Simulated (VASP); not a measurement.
# TaN in VASP: settings compared, part 2 of 2

VASP 6.6.1. Earlier steps stand in the parts before.

### Step 3. Single point, HSE06, non-collinear spin, zero start, spin-orbit coupling

POSCAR

```
TaN
1.0
    0.0000000000      2.2113230000      2.2113230000
    2.2113230000      0.0000000000      2.2113230000
    2.2113230000      2.2113230000      0.0000000000
Ta N
1 1
Direct
    0.5000000000      0.5000000000      0.5000000000
    0.0000000000      0.0000000000      0.0000000000
```

INCAR.step1

```
PREC = Accurate
ENCUT = 520
EDIFF = 1E-5
ISMEAR = -1
SIGMA = 0.05
LREAL = False
LASPH = True
NELM = 200
ALGO = Normal
ISIF = 2
LWAVE = True
LCHARG = False
MAGMOM = 0 0 0 0 0 0
LORBIT = 11
LSORBIT = True
GGA_COMPAT = False
LORBMOM = True
LMAXMIX = 4
GGA = PE
NBANDS = 28
```

INCAR.step2

```
PREC = Accurate
ENCUT = 520
EDIFF = 1E-6
ISMEAR = -1
SIGMA = 0.05
LREAL = False
LASPH = True
NELM = 200
ALGO = Normal
ISIF = 2
LWAVE = False
LCHARG = False
MAGMOM = 0 0 0 0 0 0
LORBIT = 11
LSORBIT = True
GGA_COMPAT = False
LORBMOM = True
LMAXMIX = 4
GGA = PE
LHFCALC = True
HFSCREEN = 0.2079
PRECFOCK = Normal
ISTART = 1
NBANDS = 28
```

KPOINTS

```
regular mesh
0
Gamma
  4 4 4
```

Potentials or basis: VASP PAW PBE potentials, release 64 (Ta_pv, N).

Started as:

```sh
> cat potpaw_PBE.64/Ta_pv/POTCAR potpaw_PBE.64/N/POTCAR > POTCAR
> cp INCAR.step1 INCAR
> mpirun -np 1 vasp_ncl > vasp.out
> cp INCAR.step2 INCAR
> mpirun -np 1 vasp_ncl > vasp.out
```

OUTCAR:

```text
PREC = Accurate
   ENCUT = 520
   EDIFF = 1E-6
   ISMEAR = -1
   LREAL = False
   LASPH = True
   NELM = 200
   ISIF = 2
   LORBIT = 11
   LSORBIT = True
   GGA = PE
   LHFCALC = True
   HFSCREEN = 0.2079
   PRECFOCK = Normal
   ISTART = 1

 ion  position               nearest neighbor table
   1  0.500  0.500  0.500-   2 2.21   2 2.21   2 2.21   2 2.21   2 2.21   2 2.21
   2  0.000  0.000  0.000-   1 2.21   1 2.21   1 2.21   1 2.21   1 2.21   1 2.21

  LATTYP: Found a face centered cubic cell.
 ALAT       =     4.4226460000
[... 528 lines left out ...]
     0.0000000     0.0000000     0.0000000     0.0000000     0.0000000
     0.0000000     0.0000000     0.0000000     0.0000000     0.0000000
     0.0000000     0.0000000     0.0000000     0.0000000     0.0000000
 l=   3
     0.0000000     0.0000000     0.0000000     0.0000000     0.0000000     0.0000000     0.0000000
     0.0000000     0.0000000     0.0000000     0.0000000     0.0000000     0.0000000     0.0000000
     0.0000000     0.0000000     0.0000000     0.0000000     0.0000000     0.0000000     0.0000000
     0.0000000     0.0000000     0.0000000     0.0000000     0.0000000     0.0000000     0.0000000
     0.0000000     0.0000000     0.0000000     0.0000000     0.0000000     0.0000000     0.0000000
     0.0000000     0.0000000     0.0000000     0.0000000     0.0000000     0.0000000     0.0000000
     0.0000000     0.0000000     0.0000000     0.0000000     0.0000000     0.0000000     0.0000000

 total charge

# of ion       s       p       d       tot
------------------------------------------
    1        0.270   6.222   2.394   8.885
    2        1.234   2.522   0.000   3.755
--------------------------------------------------
tot          1.503   8.744   2.394  12.640

 magnetization (x)

# of ion       s       p       d       tot
------------------------------------------
    1       -0.000   0.000   0.000  -0.000
    2        0.000   0.000   0.000   0.000
--------------------------------------------------
tot         -0.000   0.000   0.000   0.000

 magnetization (y)

# of ion       s       p       d       tot
------------------------------------------
    1        0.000   0.000  -0.000  -0.000
    2        0.000   0.000   0.000   0.000
--------------------------------------------------
tot          0.000   0.000  -0.000  -0.000

 magnetization (z)

# of ion       s       p       d       tot
------------------------------------------
    1       -0.000   0.000  -0.000  -0.000
    2        0.000   0.000   0.000   0.000
--------------------------------------------------
tot         -0.000   0.000  -0.000  -0.000
```

OSZICAR.step1:

```text
N       E                     dE             d eps       ncg     rms          rms(c)
DAV:   1     0.131800844575E+03    0.13180E+03   -0.82611E+03   448   0.122E+03
DAV:   2    -0.186715316668E+02   -0.15047E+03   -0.14243E+03   516   0.371E+02
DAV:   3    -0.254446208632E+02   -0.67731E+01   -0.66086E+01   528   0.743E+01
DAV:   4    -0.255044183667E+02   -0.59798E-01   -0.59510E-01   488   0.731E+00
DAV:   5    -0.255049043066E+02   -0.48594E-03   -0.48585E-03   524   0.587E-01    0.238E+01
DAV:   6    -0.226312364429E+02    0.28737E+01   -0.72228E+00   512   0.293E+01    0.955E+00
DAV:   7    -0.224969988298E+02    0.13424E+00   -0.54790E-01   484   0.774E+00    0.732E+00
DAV:   8    -0.224701644581E+02    0.26834E-01   -0.18367E-01   476   0.389E+00    0.197E+00
DAV:   9    -0.224616752229E+02    0.84892E-02   -0.18938E-02   480   0.122E+00    0.361E-01
DAV:  10    -0.224616546617E+02    0.20561E-04   -0.76456E-04   512   0.274E-01    0.256E-01
DAV:  11    -0.224616496091E+02    0.50526E-05   -0.10370E-04   496   0.127E-01    0.492E-02
DAV:  12    -0.224616430233E+02    0.65858E-05   -0.75269E-06   356   0.304E-02
   1 F= -.22461643E+02 E0= -.22453285E+02  d E =-.167153E-01  mag=    -0.0000    -0.0000    -0.0000
```

Run time: 18 min. Hardware: 1 thread of Intel Xeon Platinum 8259CL at 2.50GHz (Skylake/Cascade Lake), shared host; peak memory 0.32 GiB.

What came out:

```
Free energy                                           : -26.1828 eV
Pressure                                              : -8.4 GPa
Net moment                                            : 0.00 μB per cell
Valence electrons inside the program's atomic spheres : Ta 8.88; N 3.75
```

Moments on the atoms (μB; x, y, z):
```
Ta  0.00 0.00 0.00
N   0.00 0.00 0.00
```

Caveat: the k points lie up to 0.62 Å⁻¹ apart; the PAW data sets were made with another functional, which shifts forces and pressure a little.

### Step 4. Single point, r2SCAN+U

This run uses another cell than the first one, of 10.90 Å³/atom.

POSCAR

```
TaN
1.0
    0.0000000000      2.2170239280      2.2170239280
    2.2170239280      0.0000000000      2.2170239280
    2.2170239280      2.2170239280      0.0000000000
Ta N
1 1
Direct
    0.5000000000      0.5000000000      0.5000000000
    0.0000000000      0.0000000000      0.0000000000
```

INCAR.step1

```
SYSTEM = TaN
PREC = Accurate
ENCUT = 770
ISMEAR = -1
SIGMA = 0.05
LREAL = .False.
LASPH = .True.
NELM = 200
LMAXMIX = 4
LDAU = .True.
LDAUTYPE = 2
LDAUL = 2 -1
LDAUU = 8 0
LDAUJ = 0 0
NBANDS = 16
GGA = PE
ALGO = Normal
EDIFF = 1E-5
LWAVE = .True.
LCHARG = .False.
GGA_COMPAT = .False.
```

INCAR.step2

```
SYSTEM = TaN
PREC = Accurate
ENCUT = 770
EDIFF = 1E-6
ISMEAR = -1
SIGMA = 0.05
LREAL = .False.
LASPH = .True.
NELM = 200
ALGO = Normal
ISIF = 2
LWAVE = .False.
LCHARG = .False.
LMAXMIX = 4
LDAU = .True.
LDAUTYPE = 2
LDAUL = 2 -1
LDAUU = 8 0
LDAUJ = 0 0
LDAUPRINT = 1
METAGGA = R2SCAN
LMIXTAU = .True.
NBANDS = 16
ISTART = 1
GGA_COMPAT = .False.
```

KPOINTS

```
Automatic mesh
0
Gamma
  10 10 10
  0 0 0
```

Potentials or basis: VASP PAW PBE potentials, release 64 (Ta_sv_GW, N).

Started as:

```sh
> cat potpaw_PBE.64/Ta_sv_GW/POTCAR potpaw_PBE.64/N/POTCAR > POTCAR
> cp INCAR.step1 INCAR
> mpirun -np 1 vasp_std > vasp.out
> cp INCAR.step2 INCAR
> mpirun -np 1 vasp_std > vasp.out
```

Wall time 99 s (1 thread of Intel Xeon Platinum 8488C (Sapphire Rapids), shared host); peak memory 0.2 GiB.

The run converged. Its results:

- Free energy: -55.3671 eV
- Pressure: 15.8 GPa
- Band gap on the k mesh: zero (bands 9 and 10 overlap by 3.92 eV)

Levels at points of the mesh, in eV from the Fermi level:
```csv
k point,band 7,band 8,band 9,band 10,band 11,band 12
"(0.00, 0.00, 0.00)",-4.67,-4.67,-1.92,-1.92,-1.92,0.58
"(0.50, 0.00, 0.00)",-7.80,-7.80,2.00,2.20,2.20,2.75
"(0.50, 0.50, 0.00)",-5.61,-5.61,-5.52,3.20,3.85,3.85
```

Eigenvalues of the final occupation matrices:
```tsv
site	spin	trace	eigenvalues
site 1 d	1	1.03	0.16 0.16 0.24 0.24 0.24
site 1 d	2	1.03	0.16 0.16 0.24 0.24 0.24
```

Caveat: the cell stands under pressure; the PAW data sets were made with another functional, which shifts forces and pressure a little; spin-orbit coupling is left out, which moves the levels of the heavy elements; U without spin polarisation on a metal has little footing.

### Step 5. Single point, PBE (atoms moved at random)

INCAR

```
SYSTEM = TaN
ALGO     = Normal         ! electronic algorithm
EDIFF    = 1E-6           ! SCF threshold, eV
ENCUT    = 700            ! plane-wave cutoff, eV
GGA      = PE             ! functional
GGA_COMPAT= .False.      
ISIF     = 2              ! what is computed and relaxed
ISMEAR   = -1             ! smearing method
LASPH    = .True.         ! aspherical terms in the spheres
LCHARG   = .False.        ! write CHGCAR
LREAL    = .False.        ! projectors in reciprocal space
LWAVE    = .False.        ! write WAVECAR
NBANDS   = 16             ! bands
NELM     = 120            ! most SCF steps
PREC     = Accurate       ! precision mode
SIGMA    = 0.05           ! smearing width, eV
```

KPOINTS

```
k-points
0
Gamma
  10 10 10
  0 0 0
```

POSCAR

```
TaN
1.0
    0.0000000000      2.2113230000      2.2113230000
    2.2113230000      0.0000000000      2.2113230000
    2.2113230000      2.2113230000      0.0000000000
Ta N
1 1
Direct
    0.5135260000      0.4842130000      0.5289790000
   -0.0129020000     -0.0147020000      0.0156950000
```

Started as:

```sh
> cat potpaw_PBE.64/Ta_sv_GW/POTCAR potpaw_PBE.64/N/POTCAR > POTCAR
> mpirun -np 1 vasp_std > vasp.out
```

Run time: 5.5 min. Hardware: 1 thread of Intel Xeon Platinum 8259CL at 2.50GHz (Skylake/Cascade Lake), shared host; peak memory 0.4 GiB.

The run converged. Its results:

| Item | Value |
| --- | --- |
| Free energy | -24.3341 eV |
| Pressure | 0.4 GPa |
| Largest force | 0.825 eV/Å |
| Band gap on the k mesh | zero (bands 9 and 10 overlap by 3.65 eV) |

Forces on the atoms (eV/Å):
```
Ta  -0.205 -0.670 -0.435
N    0.205  0.670  0.435
```

Stress tensor (GPa, compression positive):
```
-0.80 -0.18 -0.08
-0.18  1.79 -0.32
-0.08 -0.32  0.13
```

Levels at points of the mesh, in eV from the Fermi level:
```csv
k point,band 6,band 7,band 8,band 9,band 10,band 11,band 12,band 13
"(0.00, 0.00, 0.00)",-4.11,-4.05,-4.00,-2.05,-1.83,-1.69,0.16,0.33
"(0.50, 0.00, 0.00)",-10.22,-7.47,-7.43,1.78,1.81,1.97,3.67,7.26
"(0.00, 0.50, 0.00)",-10.23,-7.44,-7.40,1.76,1.82,1.93,3.58,7.16
"(0.00, 0.00, 0.50)",-10.23,-7.45,-7.40,1.78,1.80,1.95,3.60,7.19
"(0.50, 0.50, 0.50)",-10.21,-7.50,-7.48,1.82,1.86,1.93,3.79,7.29
"(0.50, 0.50, 0.00)",-6.61,-5.77,-4.65,-4.15,2.14,3.45,3.45,4.26
"(0.00, 0.50, 0.50)",-6.62,-5.85,-4.67,-4.06,2.15,3.45,3.45,4.27
"(0.50, 0.00, 0.50)",-6.59,-5.58,-4.63,-4.36,2.11,3.45,3.45,4.24
```

Caveat: the cell differs from its parent crystal (atoms moved at random); spin-orbit coupling is left out, which moves the levels of the heavy elements.

### Step 6. Overview

```tsv
level	potentials or basis	spin	U	cell	k mesh	cutoff (eV)	grid for exact exchange (PRECFOCK)	share of exact exchange	screening parameter	gap on the mesh (eV)	pressure (GPa)
PBE-based screened hybrid with 25 % exact exchange	VASP PAW PBE potentials, release 64 (Ta_pv, N)	off	-	a = 3.127 Å, angles 60.0°, 2 atoms, atomic positions A	5 × 5 × 5	520	Normal	0.25	0.3 1/Å	none	-10.2
HSE06	VASP PAW PBE potentials, release 64 (Ta_pv, N)	non-collinear, zero start, SOC	-	a = 3.127 Å, angles 60.0°, 2 atoms, atomic positions A	4 × 4 × 4	520	Normal	0.25	0.2079 1/Å	-	-8.4
r2SCAN+U	VASP PAW PBE potentials, release 64 (Ta_sv_GW, N)	off	Ta d U = 8.0 eV	a = 3.135 Å, angles 60.0°, 2 atoms, atomic positions A	10 × 10 × 10	770	-	-	-	none	15.8
PBE	VASP PAW PBE potentials, release 64 (Ta_sv_GW, N)	off	-	a = 3.127 Å, angles 60.0°, 2 atoms, atomic positions B	10 × 10 × 10	700	-	-	-	none	0.4
```

Alike in all rows: task single point; smearing fermi-dirac 0.05 eV.

Caveats: some runs use coarse meshes; the PAW data sets were made with another functional, which shifts forces and pressure a little (at least some runs); spin-orbit coupling is left out, which moves the levels of the heavy elements (at least some runs); the cell stands under pressure (at least some runs); U without spin polarisation on a metal has little footing (at least some runs).

Total energies depend on the potentials used, so only differences within one code and one set of settings carry meaning.
